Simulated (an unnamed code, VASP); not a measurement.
One calculation of CaCu3C2, two programs

```
CELL_PARAMETERS angstrom
3.11572 0.00000 0.00000
0.00000 3.11572 0.00000
0.00000 0.00000 10.41526
ATOMIC_POSITIONS crystal
Ca 0.50000 0.50000 0.50000
Cu 0.00000 0.00000 0.00000
Cu 0.00000 0.00000 0.71455
Cu 0.00000 0.00000 0.28545
C 0.50000 0.50000 0.84736
C 0.50000 0.50000 0.15264
```

Change from the starting cell: species swapped into the MgSc3Ru2 type (P4/mmm, No. 123).

Alike in both runs: task single point; functional PBE; k mesh 6 × 6 × 2; occupations gaussian, width 0.1 eV; no spin polarisation.

```csv
,VASP,unnamed code
version,VASP 6.6.1,unnamed code
potentials or method,"VASP PAW PBE potentials, release 64 (Ca_sv, Cu, C)","scalar-relativistic, plane waves, PAW"
plane-wave cutoff (eV),520,420
valence electrons in the cell,51,75
```

|  | VASP | unnamed code | unnamed code less VASP |
| --- | --- | --- | --- |
| gap on the k mesh at the Fermi level (eV) | none | none | - |
| pressure (GPa) | -16.0 | -16.2 | -0.23 |
| traceless stress, the component that is largest in VASP (GPa) | -2.74 | -2.73 | +0.011 |
| rms of the force components (eV/Å) | 0.471 | 0.472 | +0.0010 |

Atom by atom the forces differ by 0.002 eV/Å (rms over components). A gap of «none» marks a metal or a gap that the smearing closes. VASP's potentials hold 51 valence electrons a cell and the unnamed code's 75, so a difference there can come from the potentials and not from the codes.

Time and hardware:

|  | VASP | unnamed code |
| --- | --- | --- |
| wall time | not given | 5.5 s |
| run on | 1 core | 1 thread |
| processor | Intel Xeon Platinum 8259CL (Skylake/Cascade Lake) | Arm Neoverse V1 |
| launch command | `mpirun -np 1 vasp_std > vasp.out` | `dft run input.yaml --threads 1 --pin off --max-ram 2560MiB --backend cpu --events-out ev --progress --plain --runs-dir out` |

Each run was timed once on a shared host, so it is rough. A time includes anything else that the run computed. The unnamed code was a development build. These times show the scale of the cost.
